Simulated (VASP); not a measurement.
# AlNi3 (R-3m) in VASP: further runs

The runs below take AlNi3 through single point, with PBEsol.

Program: VASP 6.6.1. These are calculated values, not measurements. Logs are shortened: lines on timing, memory, paths and dates and some standing lists are left out, and cuts for length are marked.

## Step 1: The cell of the first run

The structure is trigonal, space group R-3m (No. 166). The conventional cell has a = 4.060 Å, b = 4.060 Å, c = 8.916 Å, α = 90.00°, β = 90.00°, γ = 120.00°. Within 2.9 Å of Al (site symmetry -3m) lie 14 Ni at 2.23 to 2.78 Å. Ni (site symmetry 3m) has 4 Al at 2.23 to 2.46 Å and 10 Ni at 2.23 to 2.78 Å within 2.9 Å. Ni (site symmetry -3m) has 8 Ni at 2.23 to 2.46 Å and 6 Al at 2.78 Å within 2.9 Å.

## Step 2: Single point, PBEsol (10.61 Å³/atom)

Input file INCAR:

```
SYSTEM = AlNi3
PREC     = Accurate       ! precision mode
ENCUT    = 520            ! plane-wave cutoff, eV
EDIFF    = 1E-6           ! SCF threshold, eV
ISMEAR   = 0              ! smearing method
SIGMA    = 0.15           ! smearing width, eV
LREAL    = .False.        ! projectors in reciprocal space
LASPH    = .True.         ! aspherical terms in the spheres
NELM     = 60             ! most SCF steps
ALGO     = Fast           ! electronic algorithm
ISIF     = 2              ! what is computed and relaxed
LWAVE    = .False.        ! write WAVECAR
LCHARG   = .True.         ! write CHGCAR
GGA      = PS             ! functional
LELF     = .True.         ! ELF
LVHAR    = .True.       
NBANDS   = 24             ! bands
```

Input file KPOINTS:

```
Automatic mesh
0
Gamma
  14 14 14
  0 0 0
```

Input file POSCAR:

```
AlNi3
1.0
   -0.1978898751      2.6728529935      2.6728529935
    2.6728529935     -0.1978898751      2.6728529935
    2.6728529935      2.6728529935     -0.1978898751
Al Ni
1 3
Direct
    0.5000000000      0.5000000000      0.5000000000
    0.2500000000      0.2500000000      0.2500000000
    0.0000000000      0.0000000000      0.0000000000
    0.7500000000      0.7500000000      0.7500000000
```

Potentials or basis: VASP PAW PBE potentials, release 64 (Al, Ni).

Command:

```bash
> cat potpaw_PBE.64/Al/POTCAR potpaw_PBE.64/Ni/POTCAR > POTCAR
> mpirun -np 1 vasp_std > vasp.out
```

OUTCAR:

```text
SYSTEM = AlNi3
   PREC = Accurate
   ENCUT = 520
   EDIFF = 1E-6
   ISMEAR = 0
   LREAL = .False.
   LASPH = .True.
   NELM = 60
   ISIF = 2
   GGA = PS

 ion  position               nearest neighbor table
   1  0.500  0.500  0.500-   2 2.23   4 2.23   2 2.46   2 2.46   2 2.46   4 2.46   4 2.46   4 2.46
                             3 2.78   3 2.78   3 2.78   3 2.78   3 2.78   3 2.78
   2  0.250  0.250  0.250-   1 2.23   3 2.23   3 2.46   3 2.46   3 2.46   1 2.46   1 2.46   1 2.46
                             4 2.78   4 2.78   4 2.78   4 2.78   4 2.78   4 2.78
   3  0.000  0.000  0.000-   2 2.23   4 2.23   4 2.46   4 2.46   4 2.46   2 2.46   2 2.46   2 2.46
                             1 2.78   1 2.78   1 2.78   1 2.78   1 2.78   1 2.78
   4  0.750  0.750  0.750-   1 2.23   3 2.23   1 2.46   1 2.46   1 2.46   3 2.46   3 2.46   3 2.46
                             2 2.78   2 2.78   2 2.78   2 2.78   2 2.78   2 2.78

  LATTYP: Found a trigonal (rhomboedric) cell.
 ALAT       =     3.7851613773
 COS(alpha) =     0.4247987923

  Lattice vectors:

 A1 = (  -0.1978898751,   2.6728529935,   2.6728529935)
 A2 = (   2.6728529935,  -0.1978898751,   2.6728529935)
 A3 = (   2.6728529935,   2.6728529935,  -0.1978898751)

Analysis of symmetry for initial positions (statically):
=====================================================================
 Subroutine PRICEL returns:
 Original cell was already a primitive cell.

 Routine SETGRP: Setting up the symmetry group for a
 trigonal (rhombohedral) supercell.

 Subroutine GETGRP returns: Found 12 space group operations
 (whereof 12 operations were pure point group operations)
 out of a pool of 12 trial point group operations.

The static configuration has the point symmetry D_3d.

Analysis of symmetry for dynamics (positions and initial velocities):
=====================================================================
 Subroutine PRICEL returns:
 Original cell was already a primitive cell.

 Routine SETGRP: Setting up the symmetry group for a
 trigonal (rhombohedral) supercell.

 Subroutine GETGRP returns: Found 12 space group operations
 (whereof 12 operations were pure point group operations)
 out of a pool of 12 trial point group operations.

The dynamic configuration has the point symmetry D_3d.

 Subroutine INISYM returns: Found 12 space group operations
 (whereof 12 operations are pure point group operations),
 and found     1 'primitive' translations

----------------------------------------------------------------------------------------

                                     Primitive cell

  volume of cell :      42.4240

  direct lattice vectors                    reciprocal lattice vectors
    -0.197889875  2.672852993  2.672852993    -0.167475550  0.180866341  0.180866341
     2.672852993 -0.197889875  2.672852993     0.180866341 -0.167475550  0.180866341
     2.672852993  2.672852993 -0.197889875     0.180866341  0.180866341 -0.167475550

  length of vectors
     3.785161377  3.785161377  3.785161377     0.305734078  0.305734078  0.305734078

  position of ions in fractional coordinates (direct lattice)
     0.500000000  0.500000000  0.500000000
     0.250000000  0.250000000  0.250000000
     0.000000000  0.000000000  0.000000000
     0.750000000  0.750000000  0.750000000

  ion indices of the primitive-cell ions
   primitive index   ion index
                 1           1
                 2           2
                 3           3
                 4           4

----------------------------------------------------------------------------------------

 KPOINTS: Automatic mesh

Automatic generation of k-mesh.
 Grid dimensions read from file:
 generate k-points for:   14   14   14

 Generating k-lattice:

  Cartesian coordinates                     Fractional coordinates (reciprocal lattice)
    -0.011962539  0.012919024  0.012919024     0.071428571  0.000000000  0.000000000
     0.012919024 -0.011962539  0.012919024     0.000000000  0.071428571  0.000000000
     0.012919024  0.012919024 -0.011962539     0.000000000  0.000000000  0.071428571

  Length of vectors
     0.021838148  0.021838148  0.021838148

  Shift w.r.t. Gamma in fractional coordinates (k-lattice)
     0.000000000  0.000000000  0.000000000

 Subroutine IBZKPT returns following result:
 ===========================================

 Found    288 irreducible k-points:

 Following reciprocal coordinates:
            Coordinates               Weight
  0.000000  0.000000  0.000000      1.000000
  0.071429  0.000000 -0.000000      6.000000
  0.142857  0.000000 -0.000000      6.000000
  0.214286  0.000000  0.000000      6.000000
  0.285714  0.000000  0.000000      6.000000
  0.357143 -0.000000 -0.000000      6.000000
[... 16 lines left out ...]
  0.214286  0.142857  0.000000     12.000000
  0.285714  0.142857  0.000000     12.000000
 [... further k-points ...]
[... 31 lines left out ...]
   EMIN   =  10.00;   EMAX   =-10.00  energy-range for DOS
   EFERMI =   0.00;   METHOD = LEGACY
   ISMEAR =     0;   SIGMA  =   0.15  broadening in eV -4-tet -1-fermi 0-gaus
   EFERMI_NEDOS =   21; number of points for ismear=-14 and -15
   IALGO  =     68    algorithm
   IMIX   =      4    mixing-type and parameters
     AMIX     =   0.40;   BMIX     =  1.00
     AMIX_MAG =   1.60;   BMIX_MAG =  1.00
  volume/ion in A,a.u.               =      10.61        71.57
  Fermi-wavevector in a.u.,A,eV,Ry     =   1.505598  2.845167 30.842018  2.266824
  Thomas-Fermi vector in A             =   2.616425
   LORBIT       =      0    0 simple, 1 ext, 2 COOP (PROOUT), +10 PAW based schemes
   GGA     = PS    functional components
   LHFCALC =     F    Hartree Fock is set to
   AEXX    =    0.0000 exact exchange contribution
   IVDW    =     0    specifies the selected vdW correction
   LEPSILON=     F    determine dielectric tensor
   LRPA    =     F    only Hartree local field effects (RPA)
 non-spin polarized calculation
 RMM-DIIS sequential band-by-band and
 Gauss-broadening in eV      SIGMA  =   0.15
  energy-cutoff  :      520.00
  volume of cell :       42.42
 maximum number of plane-waves:      1166
   NGX = 15   NGY = 15   NGZ = 15

 number of electron      32.9999955 magnetization

 Free energy of the ion-electron system (eV)
  ---------------------------------------------------
  ext. energy  EPLUGINS =         0.00000000
  ---------------------------------------------------
  free energy    TOTEN  =       -23.64777781 eV

  energy without entropy =      -23.61884516  energy(sigma->0) =      -23.63331148

 E-fermi :  10.3378     XC(G=0): -13.1541

 val. band max:       10.3374459172   @ k =   0.5000   0.4286  -0.0000
 cond. band min:      10.3384962553   @ k =  -0.2857   0.5000   0.2143
 fundamental gap:      0.0010503382
 Fermi energy:        10.3378171593

 k-point     1 :       0.0000    0.0000    0.0000
  band No.  band energies     occupation
      1      -0.1392      2.00000
      2       6.4884      2.00000
      3       6.4884      2.00000
      4       6.5802      2.00000
      5       6.5802      2.00000
      6       6.8221      2.00000
[... 16 lines left out ...]
     23      18.8458      0.00000
     24      19.0275      0.00000

 k-point     2 :       0.0714    0.0000   -0.0000
  band No.  band energies     occupation
      1      -0.0648      2.00000
      2       6.4284      2.00000
      3       6.4864      2.00000
      4       6.5543      2.00000
      5       6.6724      2.00000
      6       6.8526      2.00000
[... 16 lines left out ...]
     23      18.7576      0.00000
     24      19.0778      0.00000

 k-point     3 :       0.1429    0.0000   -0.0000
  band No.  band energies     occupation
      1       0.1570      2.00000
      2       6.3698      2.00000
      3       6.4212      2.00000
      4       6.5177      2.00000
      5       6.8230      2.00000
      6       6.9432      2.00000
[... 16 lines left out ...]
     23      18.5632      0.00000
     24      18.6673      0.00000
[... 514 lines left out ...]
 k-point    23 :       0.2143    0.1429    0.0000
  band No.  band energies     occupation
      1       0.5547      2.00000
      2       5.9572      2.00000
      3       6.6332      2.00000
      4       6.7460      2.00000
      5       6.9209      2.00000
      6       6.9474      2.00000
[... 16 lines left out ...]
     23      18.2556      0.00000
     24      19.9336      0.00000

 k-point    24 :       0.2857    0.1429    0.0000
  band No.  band energies     occupation
      1       0.9700      2.00000
      2       5.7570      2.00000
      3       6.4637      2.00000
      4       6.8098      2.00000
      5       7.0279      2.00000
      6       7.1184      2.00000
[... 16 lines left out ...]
     23      18.3781      0.00000
     24      20.1565      0.00000

 [... further k-points ...]

------------------------ aborting loop because EDIFF is reached ----------------------------------------

  FORCE on cell =-STRESS in cart. coord.  units (eV):
  Direction    XX          YY          ZZ          XY          YZ          ZX
  --------------------------------------------------------------------------------------
  -------------------------------------------------------------------------------------
  Total        2.7757030      2.7757030      2.7757030      3.9564794      3.9564794      3.9564794
  in kB      104.8267126    104.8267126    104.8267126    149.4197061    149.4197061    149.4197061
  external PRESSURE =     104.8267126 kB  Pullay stress =       0.0000000 kB

 VOLUME and BASIS-vectors are now :
 -----------------------------------------------------------------------------
  energy-cutoff  :      520.00
  volume of cell :       42.42
      direct lattice vectors                 reciprocal lattice vectors
    -0.197889875  2.672852993  2.672852993    -0.167475550  0.180866341  0.180866341
     2.672852993 -0.197889875  2.672852993     0.180866341 -0.167475550  0.180866341
     2.672852993  2.672852993 -0.197889875     0.180866341  0.180866341 -0.167475550

 POSITION                                       TOTAL-FORCE (eV/Angst)
 -----------------------------------------------------------------------------------
      2.57391      2.57391      2.57391         0.000000      0.000000      0.000000
      1.28695      1.28695      1.28695         0.110283      0.110283      0.110283
      0.00000      0.00000      0.00000        -0.000000     -0.000000      0.000000
      3.86086      3.86086      3.86086        -0.110283     -0.110283     -0.110283
 -----------------------------------------------------------------------------------
    total drift:                                0.000000     -0.000000      0.000000

  FREE ENERGIE OF THE ION-ELECTRON SYSTEM (eV)
  ---------------------------------------------------
  free  energy   TOTEN  =       -23.6477778082 eV

  energy  without entropy=      -23.6188451602  energy(sigma->0) =      -23.63331148
```

It took 2.1 min on 1 thread of Intel Xeon 6975P-C (Granite Rapids), shared host; peak memory 0.35 GiB.

Results:

```
Free energy            : -23.6478 eV
Pressure               : 10.5 GPa
Largest force          : 0.191 eV/Å
Band gap on the k mesh : zero (an odd number of electrons rules out a gap without spin polarisation)
```

Forces on the atoms (eV/Å):
```
Al   0.000  0.000  0.000
Ni   0.110  0.110  0.110
Ni   0.000  0.000  0.000
Ni  -0.110 -0.110 -0.110
```

Levels at points of the mesh, in eV from the Fermi level:
| k point | band 14 | band 15 | band 16 | band 17 | band 18 | band 19 |
| --- | --- | --- | --- | --- | --- | --- |
| (0.00, 0.00, 0.00) | -0.63 | -0.47 | -0.47 | 5.08 | 5.08 | 5.78 |
| (0.50, 0.00, 0.00) | -0.62 | -0.50 | -0.44 | -0.15 | 4.52 | 4.55 |
| (0.50, 0.50, 0.00) | -0.65 | -0.63 | -0.49 | -0.41 | -0.23 | -0.04 |
| (0.50, 0.50, 0.50) | -0.87 | -0.42 | -0.42 | -0.13 | 3.79 | 3.79 |

Caveat: the cell stands under pressure; the PAW data sets were made with another functional, which shifts forces and pressure a little. Spin polarisation is off, so any magnetic state and its effect on volume and gap are missing.

## Step 3: Single point, PBEsol (10.61 Å³/atom)

Input file INCAR:

```
SYSTEM = AlNi3
PREC = Accurate
ENCUT = 520
EDIFF = 1E-6
ISMEAR = 0
SIGMA = 0.15
LREAL = .FALSE.
LASPH = .TRUE.
NELM = 80
ALGO = Fast
ISIF = 2
LWAVE = .FALSE.
LCHARG = .TRUE.
GGA = PS
LELF = .TRUE.
LVHAR = .TRUE.
NBANDS = 24
```

Input file KPOINTS:

```
regular mesh
0
G
  14 14 14
  0 0 0
```

Input file POSCAR:

```
AlNi3
1.0
   -0.3262897018      2.6150237162      2.6150237162
    2.6150237162     -0.3262897018      2.6150237162
    2.6150237162      2.6150237162     -0.3262897018
Al Ni
1 3
Direct
    0.5000000000      0.5000000000      0.5000000000
    0.2500000000      0.2500000000      0.2500000000
    0.0000000000      0.0000000000      0.0000000000
    0.7500000000      0.7500000000      0.7500000000
```

Potentials or basis: VASP PAW PBE potentials, release 64 (Al, Ni).

Command:

```bash
> cat potpaw_PBE.64/Al/POTCAR potpaw_PBE.64/Ni/POTCAR > POTCAR
> mpirun -np 1 vasp_std > vasp.out
```

Run time: 2.2 min. Hardware: 1 thread of Intel Xeon 6975P-C (Granite Rapids), shared host; peak memory 0.35 GiB.

The run converged. Its results:

```yaml
Free_energy: -22.8294 eV
Pressure: 17.1 GPa
Largest_force: 0.358 eV/Å
Band_gap_on_the_k_mesh: zero (an odd number of electrons rules out a gap without spin polarisation)
```

Forces in eV/Å, atoms in the order of the input:
```
Al   0.000  0.000  0.000
Ni   0.207  0.207  0.207
Ni   0.000  0.000  0.000
Ni  -0.207 -0.207 -0.207
```

Stress tensor (GPa, compression positive):
```
17.09 27.88 27.88
27.88 17.09 27.88
27.88 27.88 17.09
```

Levels at points of the mesh, in eV from the Fermi level:
```
           k point  band 14  band 15  band 16  band 17  band 18  band 19
(0.00, 0.00, 0.00)    -0.70    -0.40    -0.40     4.81     4.81     5.45
(0.50, 0.00, 0.00)    -0.71    -0.44    -0.38    -0.13     4.53     4.63
(0.50, 0.50, 0.00)    -0.65    -0.55    -0.43    -0.18    -0.14    -0.03
(0.50, 0.50, 0.50)    -1.00    -0.37    -0.37    -0.12     3.40     3.40
```

Caveat: the cell stands under pressure; the PAW data sets were made with another functional, which shifts forces and pressure a little.

## Step 4: Single point, PBEsol (10.08 Å³/atom)

This run uses another cell than the first one, of 10.08 Å³/atom.

Input file INCAR:

```
ALGO = Fast
EDIFF = 1E-6
ENCUT = 520
GGA = PS
ISIF = 2
ISMEAR = 0
LASPH = T
LCHARG = F
LREAL = F
LWAVE = F
NBANDS = 24
NELM = 100
PREC = Accurate
SIGMA = 0.15
```

Input file KPOINTS:

```
k-points
0
Gamma
  14 14 14
```

Input file POSCAR:

```
AlNi3
1.0
    0.3408426774      2.9022856438      2.9022856438
    2.9022856438      0.3408426774      2.9022856438
    2.9022856438      2.9022856438      0.3408426774
Al Ni
1 3
Direct
    0.5000000000      0.5000000000      0.5000000000
    0.2500000000      0.2500000000      0.2500000000
    0.0000000000      0.0000000000      0.0000000000
    0.7500000000      0.7500000000      0.7500000000
```

Command:

```bash
> cat potpaw_PBE.64/Al/POTCAR potpaw_PBE.64/Ni/POTCAR > POTCAR
> mpirun -np 1 vasp_std > vasp.out
```

Wall time 4.3 min (1 thread of Intel Xeon Platinum 8488C (Sapphire Rapids), shared host); peak memory 0.35 GiB.

The run converged. Its results:

```yaml
Free_energy: -23.0112 eV
Pressure: 27.7 GPa
Largest_force: 0.173 eV/Å
Band_gap_on_the_k_mesh: zero (an odd number of electrons rules out a gap without spin polarisation)
```

Forces in eV/Å, atoms in the order of the input:
```
Al   0.000  0.000  0.000
Ni  -0.100 -0.100 -0.100
Ni   0.000  0.000  0.000
Ni   0.100  0.100  0.100
```

Stress tensor (GPa, compression positive):
```
 27.71 -16.39 -16.39
-16.39  27.71 -16.39
-16.39 -16.39  27.71
```

Levels at points of the mesh, in eV from the Fermi level:
```tsv
k point	band 12	band 13	band 14	band 15	band 16	band 17	band 18	band 19	band 20	band 21
(0.00, 0.00, 0.00)	-1.04	-0.72	-0.72	-0.37	-0.37	3.40	4.50	6.74	6.74	7.02
(0.50, 0.00, 0.00)	-1.80	-1.08	-0.56	-0.52	-0.49	-0.13	3.57	4.20	4.58	5.25
(0.50, 0.50, 0.00)	-1.31	-0.80	-0.74	-0.64	-0.29	-0.27	-0.21	-0.03	3.95	6.21
(0.50, 0.50, 0.50)	-1.92	-0.59	-0.59	-0.37	-0.37	-0.18	5.75	5.75	6.35	6.35
```

Caveat: the cell stands under pressure; the PAW data sets were made with another functional, which shifts forces and pressure a little. Spin polarisation is off, so any magnetic state and its effect on volume and gap are missing.

## Step 5: Single point, PBEsol (10.08 Å³/atom)

This run uses another cell than the first one, of 10.08 Å³/atom.

Input file INCAR:

```
SYSTEM = AlNi3
  PREC = Accurate
  ENCUT = 520
  EDIFF = 1E-7
  ISMEAR = 0
  SIGMA = 0.15
  LREAL = .False.
  LASPH = .True.
  NELM = 60
  ALGO = Fast
  ISIF = 2
  LWAVE = .False.
  LCHARG = .True.
  GGA = PS
  LELF = .True.
  LVHAR = .True.
  NBANDS = 24
```

Input file KPOINTS:

```
regular mesh
0
Gamma
  14 14 14
  0 0 0
```

Input file POSCAR:

```
AlNi3
1.0
    0.2018991601      2.8262383296      2.8262383296
    2.8262383296      0.2018991601      2.8262383296
    2.8262383296      2.8262383296      0.2018991601
Al Ni
1 3
Direct
    0.5000000000      0.5000000000      0.5000000000
    0.2500000000      0.2500000000      0.2500000000
    0.0000000000      0.0000000000      0.0000000000
    0.7500000000      0.7500000000      0.7500000000
```

Command:

```bash
> cat potpaw_PBE.64/Al/POTCAR potpaw_PBE.64/Ni/POTCAR > POTCAR
> mpirun -np 1 vasp_std > vasp.out
```

Wall time 6.7 min (1 thread of Intel Xeon Platinum 8488C (Sapphire Rapids), shared host); peak memory 0.34 GiB.

Results (log left out):

```yaml
Free_energy: -23.5321 eV
Pressure: 23.2 GPa
Largest_force: 0.137 eV/Å
Band_gap_on_the_k_mesh: zero (an odd number of electrons rules out a gap without spin polarisation)
```

Forces on the atoms (eV/Å):
```
Al   0.000  0.000  0.000
Ni  -0.079 -0.079 -0.079
Ni   0.000  0.000  0.000
Ni   0.079  0.079  0.079
```

Stress tensor (GPa, compression positive):
```
 23.24 -11.65 -11.65
-11.65  23.24 -11.65
-11.65 -11.65  23.24
```

Levels at points of the mesh, in eV from the Fermi level:
```
           k point  band 13  band 14  band 15  band 16  band 17  band 18  band 19  band 20
(0.00, 0.00, 0.00)    -0.67    -0.67    -0.49    -0.49     4.35     5.38     6.29     6.29
(0.50, 0.00, 0.00)    -0.95    -0.62    -0.57    -0.48    -0.14     4.00     4.52     4.68
(0.50, 0.50, 0.00)    -0.83    -0.77    -0.69    -0.55    -0.34    -0.29    -0.03     4.27
(0.50, 0.50, 0.50)    -0.61    -0.61    -0.49    -0.49    -0.18     5.23     5.23     5.86
```

Caveat: the cell stands under pressure; the PAW data sets were made with another functional, which shifts forces and pressure a little. Spin polarisation is off, so any magnetic state and its effect on volume and gap are missing.

## Step 6: The runs side by side

```csv
cell,further INCAR settings,gap on the mesh (eV),pressure (GPa),largest force (eV/Å)
"a = 3.785 Å, angles 64.9°, 4 atoms",ALGO = Fast; EDIFF = 1e-06; NBANDS = 24,none,10.5,0.19
"a = 3.713 Å, angles 68.1°, 4 atoms",ALGO = Fast; EDIFF = 1e-06; NBANDS = 24,none,17.1,0.36
"a = 4.119 Å, angles 52.2°, 4 atoms",ALGO = Fast; EDIFF = 1e-06; NBANDS = 24,none,27.7,0.17
"a = 4.002 Å, angles 55.3°, 4 atoms",ALGO = Fast; EDIFF = 1e-07; NBANDS = 24,none,23.2,0.14
```

Alike in all rows: task single point; level PBEsol; potentials or basis VASP PAW PBE potentials, release 64 (Al, Ni); no spin polarisation; k mesh 14 × 14 × 14; cutoff (eV) 520; smearing gaussian 0.15 eV.

Caveats: the cell stands under pressure; the PAW data sets were made with another functional, which shifts forces and pressure a little.

Total energies depend on the potentials used, so only differences within one code and one set of settings carry meaning.
